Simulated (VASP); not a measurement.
# WS2 (v_f.a) in VASP: single point with PBEsol+D3(BJ)

Aim: the single point of WS2 (v_f.a) with PBEsol+D3(BJ).

Everything below comes from runs of VASP 6.6.1. Logs are shortened: lines on timing, memory, paths and dates and some standing lists are left out, and cuts for length are marked.

**1. The cell of the first run**

The cell holds a slab with vacuum, 3 atoms: a = 3.152 Å, b = 3.152 Å, c = 24.540 Å, α = 90.00°, β = 90.00°, γ = 120.00°.

**2. Single point, PBEsol+D3(BJ)**

Input file INCAR:

```
PREC = Accurate
ENCUT = 400
EDIFF = 1E-6
ISMEAR = 0
SIGMA = 0.04
LREAL = False
LASPH = True
NELM = 120
ALGO = Normal
ISIF = 2
LWAVE = False
LCHARG = False
LDIPOL = True
IDIPOL = 3
DIPOL = 0.5 0.5 0.375
GGA = PS
IVDW = 12
NBANDS = 20
GGA_COMPAT = False
NELMDL = -8
```

Input file KPOINTS:

```
regular mesh
0
Gamma
  12 12 1
```

Input file POSCAR:

```
WS2
1.0
    3.1524280129      0.0000000000      0.0000000000
   -1.5762140065      2.7300827428      0.0000000000
    0.0000000000      0.0000000000     24.5400000000
S W
2 1
Direct
    0.6666666667      0.3333333333      0.3114478773
    0.6666666667      0.3333333333      0.4385666090
    0.3333333333      0.6666666667      0.3750991488
```

Potentials or basis: VASP PAW PBE potentials, release 64 (S, W_sv).

Run with:

```sh
> cat potpaw_PBE.64/S/POTCAR potpaw_PBE.64/W_sv/POTCAR > POTCAR
> mpirun -np 1 vasp_std > vasp.out
```

OUTCAR:

```text
PREC = Accurate
   ENCUT = 400
   EDIFF = 1E-6
   ISMEAR = 0
   LREAL = False
   LASPH = True
   NELM = 120
   ISIF = 2
   GGA = PS
   IVDW = 12
   NELMDL = -8
 IVDW          = 12

 ion  position               nearest neighbor table
   1  0.667  0.333  0.311-   3 2.40   3 2.40   3 2.40
   2  0.667  0.333  0.439-   3 2.40   3 2.40   3 2.40
   3  0.333  0.667  0.375-   2 2.40   2 2.40   2 2.40   1 2.40   1 2.40   1 2.40

  LATTYP: Found a hexagonal cell.
 ALAT       =     3.1524280129
 C/A-ratio  =     7.7844759340

  Lattice vectors:

 A1 = (   3.1524280129,   0.0000000000,   0.0000000000)
 A2 = (  -1.5762140065,   2.7300827428,   0.0000000000)
 A3 = (   0.0000000000,   0.0000000000,  24.5400000000)

Analysis of symmetry for initial positions (statically):
=====================================================================
 Subroutine PRICEL returns:
 Original cell was already a primitive cell.

 Routine SETGRP: Setting up the symmetry group for a
 hexagonal supercell.

 Subroutine GETGRP returns: Found  6 space group operations
 (whereof  6 operations were pure point group operations)
 out of a pool of 24 trial point group operations.

The static configuration has the point symmetry C_3v.

Analysis of symmetry for dynamics (positions and initial velocities):
=====================================================================
 Subroutine PRICEL returns:
 Original cell was already a primitive cell.

 Routine SETGRP: Setting up the symmetry group for a
 hexagonal supercell.

 Subroutine GETGRP returns: Found  6 space group operations
 (whereof  6 operations were pure point group operations)
 out of a pool of 24 trial point group operations.

The dynamic configuration has the point symmetry C_3v.

 Subroutine INISYM returns: Found  6 space group operations
 (whereof  6 operations are pure point group operations),
 and found     1 'primitive' translations

----------------------------------------------------------------------------------------

                                     Primitive cell

  volume of cell :     211.2008

  direct lattice vectors                    reciprocal lattice vectors
     3.152428013  0.000000000  0.000000000     0.317215808  0.183144632  0.000000000
    -1.576214007  2.730082743  0.000000000     0.000000000  0.366289265  0.000000000
     0.000000000  0.000000000 24.540000000     0.000000000  0.000000000  0.040749796

  length of vectors
     3.152428013  3.152428013 24.540000000     0.366289265  0.366289265  0.040749796

  position of ions in fractional coordinates (direct lattice)
     0.666666667  0.333333333  0.311447877
     0.666666667  0.333333333  0.438566609
     0.333333333  0.666666667  0.375099149

  ion indices of the primitive-cell ions
   primitive index   ion index
                 1           1
                 2           2
                 3           3

----------------------------------------------------------------------------------------

 KPOINTS: regular mesh

Automatic generation of k-mesh.
 Grid dimensions read from file:
 generate k-points for:   12   12    1

 Generating k-lattice:

  Cartesian coordinates                     Fractional coordinates (reciprocal lattice)
     0.026434651  0.015262053  0.000000000     0.083333333  0.000000000  0.000000000
     0.000000000  0.030524105  0.000000000     0.000000000  0.083333333  0.000000000
     0.000000000  0.000000000  0.040749796     0.000000000  0.000000000  1.000000000

  Length of vectors
     0.030524105  0.030524105  0.040749796

  Shift w.r.t. Gamma in fractional coordinates (k-lattice)
     0.000000000  0.000000000  0.000000000

 Subroutine IBZKPT returns following result:
 ===========================================

 Found     19 irreducible k-points:

 Following reciprocal coordinates:
            Coordinates               Weight
  0.000000  0.000000  0.000000      1.000000
  0.083333 -0.000000  0.000000      6.000000
  0.166667 -0.000000  0.000000      6.000000
  0.250000  0.000000  0.000000      6.000000
  0.333333  0.000000  0.000000      6.000000
  0.416667 -0.000000  0.000000      6.000000
[... 11 lines left out ...]
  0.333333  0.250000  0.000000     12.000000
  0.333333  0.333333  0.000000      2.000000
   k-points           NKPTS =     19   k-points in BZ     NKDIM =     19   number of bands    NBANDS=     20
   number of dos      NEDOS =    301   number of ions     NIONS =      3
   total plane-waves  NPLWV =  92160
   dimension x,y,z NGX =    24 NGY =   24 NGZ =  160
   dimension x,y,z NGXF=    48 NGYF=   48 NGZF=  320
   ions per type =               2   1
   NGX,Y,Z   is equivalent  to a cutoff of  12.66, 12.66, 10.84 a.u.
   NGXF,Y,Z  is equivalent  to a cutoff of  25.31, 25.31, 21.68 a.u.
 SYSTEM =  unknown system
   PREC   = accura    normal or accurate (medium, high low for compatibility)
   ISTART =      0    job   : 0-new  1-cont  2-samecut
   ICHARG =      2    charge: 1-file 2-atom 10-const
   ISPIN  =      1    spin polarized calculation?
   LNONCOLLINEAR =      F non collinear calculations
   LSORBIT =      F    spin-orbit coupling
   LASPH  =      T    aspherical Exc in radial PAW
   ENCUT  =  400.0 eV  29.40 Ry    5.42 a.u.   5.14  5.14 40.02*2*pi/ulx,y,z
   NELM   =    120;   NELMIN=  2; NELMDL= -8     # of ELM steps
   EDIFF  = 0.1E-05   stopping-criterion for ELM
   LREAL  =      F    real-space projection
   EDIFFG = 0.1E-04   stopping-criterion for IOM
   NSW    =      0    number of steps for IOM
   IBRION =     -1    ionic relax: 0-MD 1-quasi-New 2-CG
   NFREE  =      0    steps in history (QN), initial steepest desc. (CG)
   ISIF   =      2    stress and relaxation
   ISYM   =      2    0-nonsym 1-usesym 2-fastsym
   POTIM  = 0.5000    time-step for ionic-motion
   TEBEG  =    0.0;   TEEND  =   0.0 temperature during run
   PSTRESS=    0.0 pullay stress
   NELECT =      26.0000    total number of electrons
   NUPDOWN=      -1.0000    fix difference up-down
   EMIN   =  10.00;   EMAX   =-10.00  energy-range for DOS
   EFERMI =   0.00;   METHOD = LEGACY
   ISMEAR =     0;   SIGMA  =   0.04  broadening in eV -4-tet -1-fermi 0-gaus
   EFERMI_NEDOS =   21; number of points for ismear=-14 and -15
   IALGO  =     38    algorithm
   IMIX   =      4    mixing-type and parameters
     AMIX     =   0.40;   BMIX     =  1.00
     AMIX_MAG =   1.60;   BMIX_MAG =  1.00
  volume/ion in A,a.u.               =      70.40       475.08
  Fermi-wavevector in a.u.,A,eV,Ry     =   0.814393  1.538980  9.023876  0.663236
  Thomas-Fermi vector in A             =   1.924292
   LORBIT       =      0    0 simple, 1 ext, 2 COOP (PROOUT), +10 PAW based schemes
   GGA     = PS    functional components
   LHFCALC =     F    Hartree Fock is set to
   AEXX    =    0.0000 exact exchange contribution
   IVDW    =    12    specifies the selected vdW correction
   LEPSILON=     F    determine dielectric tensor
   LRPA    =     F    only Hartree local field effects (RPA)
 non-spin polarized calculation
 Gauss-broadening in eV      SIGMA  =   0.04
  energy-cutoff  :      400.00
  volume of cell :      211.20
 maximum number of plane-waves:      3862
 NGX is ok and might be reduce to    24
   NGX = 11   NGY = 11   NGZ = 81

 dipolmoment           0.000000      0.000000     -0.000097 electrons x Angstroem

 number of electron      25.9999997 magnetization

 dipolmoment           0.000000      0.000000      0.000131 electrons x Angstroem

 Free energy of the ion-electron system (eV)
  ---------------------------------------------------
  ext. energy  EPLUGINS =         0.00000000
  ---------------------------------------------------
  free energy    TOTEN  =       -25.24664578 eV

  energy without entropy =      -25.24664578  energy(sigma->0) =      -25.24664578

 E-fermi :  -2.3986     XC(G=0):  -3.1925

 val. band max:       -2.5841916975   @ k =   0.3333   0.3333   0.0000
 cond. band min:      -0.6867743129   @ k =   0.3333   0.3333   0.0000
 fundamental gap:      1.8974173847
 Fermi energy:        -2.3985970763

 k-point     1 :       0.0000    0.0000    0.0000
  band No.  band energies     occupation
      1     -76.4869      2.00000
      2     -40.7615      2.00000
      3     -40.5760      2.00000
      4     -40.5760      2.00000
      5     -17.4689      2.00000
      6     -15.7530      2.00000
[... 12 lines left out ...]
     19       2.8586      0.00000
     20       3.0565      0.00000

 k-point     2 :       0.0833   -0.0000    0.0000
  band No.  band energies     occupation
      1     -76.4856      2.00000
      2     -40.7568      2.00000
      3     -40.6017      2.00000
      4     -40.5819      2.00000
      5     -17.3484      2.00000
      6     -15.7095      2.00000
[... 12 lines left out ...]
     19       2.9989      0.00000
     20       3.3549      0.00000

 k-point     3 :       0.1667   -0.0000    0.0000
  band No.  band energies     occupation
      1     -76.4820      2.00000
      2     -40.7441      2.00000
      3     -40.6713      2.00000
      4     -40.5981      2.00000
      5     -17.0051      2.00000
      6     -15.5861      2.00000
[... 12 lines left out ...]
     19       3.4070      0.00000
     20       3.8635      0.00000

 k-point     4 :       0.2500    0.0000    0.0000
  band No.  band energies     occupation
      1     -76.4772      2.00000
      2     -40.7650      2.00000
      3     -40.7267      2.00000
      4     -40.6201      2.00000
      5     -16.4941      2.00000
      6     -15.4044      2.00000
[... 314 lines left out ...]
 k-point    18 :       0.3333    0.2500    0.0000
  band No.  band energies     occupation
      1     -76.4657      2.00000
      2     -40.8843      2.00000
      3     -40.7722      2.00000
      4     -40.6853      2.00000
      5     -14.9775      2.00000
      6     -14.8449      2.00000
[... 12 lines left out ...]
     19       5.2505      0.00000
     20       6.6087      0.00000

 k-point    19 :       0.3333    0.3333    0.0000
  band No.  band energies     occupation
      1     -76.4650      2.00000
      2     -40.8549      2.00000
      3     -40.8172      2.00000
      4     -40.6830      2.00000
      5     -14.8778      2.00000
      6     -14.7996      2.00000
[... 12 lines left out ...]
     19       4.5934      0.00000
     20       6.7974      0.00000

------------------------ aborting loop because EDIFF is reached ----------------------------------------

 vacuum level on the upper side and lower side of the slab       (xc-potential included)        -0.005        -0.007

 Edisp (eV)   -0.74417

 E8    (eV) :    -0.5015

  FORCE on cell =-STRESS in cart. coord.  units (eV):
  Direction    XX          YY          ZZ          XY          YZ          ZX
  --------------------------------------------------------------------------------------
  -------------------------------------------------------------------------------------
  Total      -0.81956    -0.81956     0.18083     0.00000     0.00000     0.00000
  in kB      -6.21725    -6.21725     1.37182     0.00000     0.00000     0.00000
  external pressure =       -3.69 kB  Pullay stress =        0.00 kB

 VOLUME and BASIS-vectors are now :
 -----------------------------------------------------------------------------
  energy-cutoff  :      400.00
  volume of cell :      211.20
      direct lattice vectors                 reciprocal lattice vectors
     3.152428013  0.000000000  0.000000000     0.317215808  0.183144632  0.000000000
    -1.576214007  2.730082743  0.000000000     0.000000000  0.366289265  0.000000000
     0.000000000  0.000000000 24.540000000     0.000000000  0.000000000  0.040749796

 POSITION                                       TOTAL-FORCE (eV/Angst)
 -----------------------------------------------------------------------------------
      1.57621      0.91003      7.64293         0.000000     -0.000000     -0.028623
      1.57621      0.91003     10.76242         0.000000      0.000000      0.104846
     -0.00000      1.82006      9.20493        -0.000000      0.000000     -0.076223
 -----------------------------------------------------------------------------------
    total drift:                               -0.000000      0.000000     -0.000037

  FREE ENERGIE OF THE ION-ELECTRON SYSTEM (eV)
  ---------------------------------------------------
  free  energy   TOTEN  =       -25.9908206533 eV

  energy  without entropy=      -25.9908206533  energy(sigma->0) =      -25.99082065

 vacuum level on the upper side and lower side of the slab         3.133         3.131
```

Wall time 1.7 min (1 thread of AMD EPYC 7R13 (Zen 3), shared host); peak memory 0.28 GiB.

Results:

| Item | Value |
| --- | --- |
| Free energy | -25.9908 eV |
| Largest force | 0.105 eV/Å |
| Band gap on the k mesh | 1.90 eV, direct |
| Dispersion energy per atom | -0.248 eV |

Forces in eV/Å, atoms in the order of the input:
```
S    0.000  0.000 -0.029
S    0.000  0.000  0.105
W    0.000  0.000 -0.076
```

Caveat: the PAW data sets were made with another functional, which shifts forces and pressure a little; spin-orbit coupling is left out, which moves the levels of the heavy elements.
